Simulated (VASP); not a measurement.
# NbW2 (P6/mmm) in VASP: notebook, part 2 of 2

VASP 6.6.1.

### 4 Relaxation of cell and atoms, PBE

This run uses another cell than the first one, of 16.14 Å³/atom.

INCAR reads:

```
ALGO = Normal
EDIFF = 1E-7
EDIFFG = -0.04
ENCUT = 500
GGA = PE
GGA_COMPAT = F
IBRION = 2
ISIF = 3
ISMEAR = 0
LASPH = T
LCHARG = F
LREAL = F
LWAVE = F
NELM = 120
NELMIN = 4
NSW = 90
PREC = Accurate
SIGMA = 0.1
```

KPOINTS reads:

```
k-points
0
Gamma
  6 6 6
```

POSCAR reads:

```
NbW2
1.0
    4.4472645643      0.0000000000      0.0000000000
   -2.2236322822      3.8514440902      0.0000000000
    0.0000000000      0.0000000000      2.8270840589
Nb W
1 2
Direct
    0.0000000000      0.0000000000      0.0000000000
    0.3333333333      0.6666666667      0.5000000000
    0.6666666667      0.3333333333      0.5000000000
```

Potentials or basis: VASP PAW PBE potentials, release 64 (Nb_sv, W_sv).

Started as:

```console
cat potpaw_PBE.64/Nb_sv/POTCAR potpaw_PBE.64/W_sv/POTCAR > POTCAR
mpirun -np 1 vasp_std > vasp.out
```

OUTCAR:

```text
EDIFF = 1E-7
   EDIFFG = -0.04
   ENCUT = 500
   GGA = PE
   IBRION = 2
   ISIF = 3
   ISMEAR = 0
   LASPH = T
   LREAL = F
   NELM = 120
   NELMIN = 4
   NSW = 90
   PREC = Accurate

 ion  position               nearest neighbor table
   1  0.000  0.000  0.000-   2 2.93   3 2.93   2 2.93   3 2.93   3 2.93   3 2.93   2 2.93   2 2.93
                             3 2.93   3 2.93   2 2.93   2 2.93
   2  0.333  0.667  0.500-   3 2.57   3 2.57   3 2.57   1 2.93   1 2.93   1 2.93   1 2.93   1 2.93
                             1 2.93
   3  0.667  0.333  0.500-   2 2.57   2 2.57   2 2.57   1 2.93   1 2.93   1 2.93   1 2.93   1 2.93
                             1 2.93

  LATTYP: Found a hexagonal cell.
 ALAT       =     4.4472645643
 C/A-ratio  =     0.6356905505

  Lattice vectors:

 A1 = (   4.4472645643,   0.0000000000,   0.0000000000)
 A2 = (  -2.2236322822,   3.8514440902,   0.0000000000)
 A3 = (   0.0000000000,   0.0000000000,   2.8270840589)

Analysis of symmetry for initial positions (statically):
[... 221 lines left out ...]

 k-point     1 :       0.0000    0.0000    0.0000
  band No.  band energies     occupation
      1     -65.9131      2.00000
      2     -65.8805      2.00000
      3     -46.7609      2.00000
      4     -30.1614      2.00000
      5     -30.1614      2.00000
      6     -29.8802      2.00000
[... 823 lines left out ...]
--------------------------------------- Ionic step        7  -------------------------------------------

 number of electron      40.9999993 magnetization

 Free energy of the ion-electron system (eV)
  ---------------------------------------------------
  ext. energy  EPLUGINS =         0.00000000
  ---------------------------------------------------
  free energy    TOTEN  =       -34.99900682 eV

  energy without entropy =      -34.97899913  energy(sigma->0) =      -34.98900298

 E-fermi :  10.7046     XC(G=0): -12.9906

 val. band max:       10.6940763656   @ k =   0.3333  -0.0000   0.3333
 cond. band min:      10.7166985877   @ k =   0.5000   0.0000   0.3333
 fundamental gap:      0.0226222221
 Fermi energy:        10.7046198528

 k-point     1 :       0.0000    0.0000    0.0000
  band No.  band energies     occupation
      1     -63.1310      2.00000
      2     -63.0539      2.00000
      3     -43.9313      2.00000
      4     -27.6008      2.00000
      5     -27.6008      2.00000
      6     -27.0742      2.00000
[... 669 lines left out ...]
  FREE ENERGIE OF THE ION-ELECTRON SYSTEM (eV)
  ---------------------------------------------------
  free  energy   TOTEN  =       -34.9990068216 eV

  energy  without entropy=      -34.9789991343  energy(sigma->0) =      -34.98900298

 reached required accuracy - stopping structural energy minimisation
```

Run time: 2.9 min. Hardware: 1 thread of Intel Xeon 8481C, shared host; peak memory 0.19 GiB.

Results:

```yaml
Free_energy: -34.9990 eV
Relaxed_volume: 17.24 Å³/atom
Relaxed_cell: a = 4.801 Å, b = 4.801 Å, c = 2.592 Å, α = 90.00°, β = 90.00°, γ = 120.00°
Space_group_after_relaxing_to_0.1_Å: P6/mmm (No. 191)
Energy_gained_by_relaxing: 333.6 meV/atom
Ionic_steps: 7
Pressure_after_relaxing: -0.3 GPa
Band_gap_on_the_k_mesh: zero (an odd number of electrons rules out a gap without spin polarisation)
```

Step by step:
| step | energy change (eV) | largest force (eV/Å) | pressure (GPa) | volume (Å³) |
| --- | --- | --- | --- | --- |
| 1 | 0.0000 | 0.0000 | 19.21 | 48.42 |
| 2 | 0.2702 | 0.0000 | -30.90 | 62.78 |
| 3 | -0.5744 | 0.0000 | -11.90 | 54.67 |
| 4 | -0.1317 | 0.0000 | 5.02 | 52.78 |
| 5 | -0.9253 | 0.0000 | -9.68 | 54.06 |
| 6 | -0.7417 | 0.0000 | 21.92 | 47.66 |
| 7 | -1.0007 | 0.0000 | -0.28 | 51.73 |

Final structure:
```cif
data_structure
_symmetry_space_group_name_H-M 'P 1'
_symmetry_Int_Tables_number 1
_cell_length_a 4.8011
_cell_length_b 4.8011
_cell_length_c 2.5915
_cell_angle_alpha 90.000
_cell_angle_beta 90.000
_cell_angle_gamma 120.000
_cell_volume 51.73
loop_
_atom_site_label
_atom_site_type_symbol
_atom_site_fract_x
_atom_site_fract_y
_atom_site_fract_z
_atom_site_occupancy
Nb1 Nb 0.00000 0.00000 0.00000 1
W1 W 0.33333 0.66667 0.50000 1
W2 W 0.66667 0.33333 0.50000 1
```

Caveat: the k points lie up to 0.40 Å⁻¹ apart in the final cell, too coarse for converged energies and pressures of a metal; spin-orbit coupling is left out, which moves the levels of the heavy elements.

### 5 Single point, PBE

This run uses another cell than the first one, of 16.14 Å³/atom.

INCAR reads:

```
SYSTEM = NbW2
PREC = Accurate ; ENCUT = 500
EDIFF = 1E-6 ; ISMEAR = 0
SIGMA = 0.1 ; LREAL = .False.
LASPH = .True. ; NELM = 120
ALGO = Normal ; ISIF = 2
LWAVE = .False. ; LCHARG = .False.
GGA = PE ; NBANDS = 28
GGA_COMPAT = .False.
```

KPOINTS reads:

```
regular mesh
0
Gamma
  6 6 6
  0 0 0
```

POSCAR is that of step 4.

Started as:

```console
cat potpaw_PBE.64/Nb_sv/POTCAR potpaw_PBE.64/W_sv/POTCAR > POTCAR
mpirun -np 1 vasp_std > vasp.out
```

It used 39 s of CPU time on 1 thread of Intel(R) Xeon(R) Processor (Emerald Rapids), on a shared host.

Results (log left out):

```
Free energy            : -33.9983 eV
Pressure               : 19.2 GPa
Band gap on the k mesh : zero (an odd number of electrons rules out a gap without spin polarisation)
```

Stress tensor (GPa, compression positive):
```
30.77  0.00  0.00
 0.00 30.77  0.00
 0.00  0.00 -3.88
```

Levels at points of the mesh, in eV from the Fermi level:
```csv
k point,band 18,band 19,band 20,band 21,band 22,band 23
"(0.00, 0.00, 0.00)",-1.76,-1.76,-0.27,0.45,0.45,0.84
"(0.50, 0.00, 0.00)",-2.34,-1.17,-0.51,-0.32,1.16,1.52
"(0.00, 0.00, 0.50)",-2.37,0.16,0.16,0.17,0.17,4.42
"(0.50, 0.00, 0.50)",-1.84,-0.97,0.17,0.26,0.45,2.04
```

Caveat: the k points lie up to 0.37 Å⁻¹ apart, too coarse for converged energies and pressures of a metal; spin-orbit coupling is left out, which moves the levels of the heavy elements.

### 6 Overview

| task | cell | k mesh | cutoff (eV) | gap on the mesh (eV) | pressure (GPa) |
| --- | --- | --- | --- | --- | --- |
| single point | a = 4.778, b = 4.778, c = 2.608 Å, angles 90.0, 90.0, 120.0°, 3 atoms | 12 × 12 × 18 | 520 | none | 0.2 |
| single point | a = 4.803, b = 4.803, c = 2.586 Å, angles 90.0, 90.0, 120.0°, 3 atoms | 6 × 6 × 6 | 500 | none | 0.1 |
| relaxation of cell and atoms | relaxed from a = 4.447, b = 4.447, c = 2.827 Å, angles 90.0, 90.0, 120.0°, 3 atoms | 6 × 6 × 6 | 500 | none | -0.3 |
| single point | a = 4.447, b = 4.447, c = 2.827 Å, angles 90.0, 90.0, 120.0°, 3 atoms | 6 × 6 × 6 | 500 | none | 19.2 |

Alike in all rows: level PBE; potentials or basis VASP PAW PBE potentials, release 64 (Nb_sv, W_sv); no spin polarisation; smearing gaussian 0.1 eV.

Caveats: some runs use coarse meshes; spin-orbit coupling is left out, which moves the levels of the heavy elements.

Total energies depend on the potentials used, so only differences within one code and one set of settings carry meaning.

The gap in the log of VASP goes by the Fermi energy; the results here count the filled bands.